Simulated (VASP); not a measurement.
Here is a VASP 6.6.1 calculation.

File INCAR:

```
ALGO     = Normal         # electronic algorithm
EDIFF    = 1E-7           # SCF threshold, eV
ENCUT    = 520            # plane-wave cutoff, eV
ISIF     = 2              # what is computed and relaxed
ISMEAR   = -1             # smearing method
LASPH    = T              # aspherical terms in the spheres
LCHARG   = F              # write CHGCAR
LREAL    = F              # projectors in reciprocal space
LWAVE    = F              # write WAVECAR
NBANDS   = 24             # bands
NELM     = 100            # most SCF steps
PREC     = Accurate       # precision mode
SIGMA    = 0.1            # smearing width, eV
```

Contents of KPOINTS:

```
k-points
0
Gamma
  17 17 5
```

The input POSCAR:

```
Fe
1.0
    2.4287540096      0.0000000000      0.0000000000
   -1.2143770048      2.1033626719      0.0000000000
    0.0000000000      0.0000000000      7.8166380747
Fe
4
Direct
    1.0000000000      0.0000000000      0.0000000000
    1.0000000000      0.0000000000      0.5000000000
    0.3333333333      0.6666666667      0.2500000000
    0.6666666667      0.3333333333      0.7500000000
```

Potentials or basis: VASP PAW LDA potentials, release 64 (Fe).

Command:

```sh
$ cat potpaw_LDA.64/Fe/POTCAR > POTCAR
$ mpirun -np 1 vasp_std > vasp.out
```

Q: Estimate the band gap on the k mesh.

A: Zero (bands 16 and 17 overlap by 1.79 eV).

Q: Predict the pressure.

A: -12.5 GPa.

Stress tensor (GPa, compression positive):
```
-12.40   0.00   0.00
  0.00 -12.40   0.00
  0.00   0.00 -12.79
```

Caveat: the cell stands under tension; the run has no spin polarisation. Spin polarisation is off, so any magnetic state and its effect on volume and gap are missing.

Run time: the LDA single point behind this (4 atoms in its input) needed 2.1 min of wall time on one MPI rank of Intel Xeon 8259CL. The host was shared with other jobs, which can slow a run.
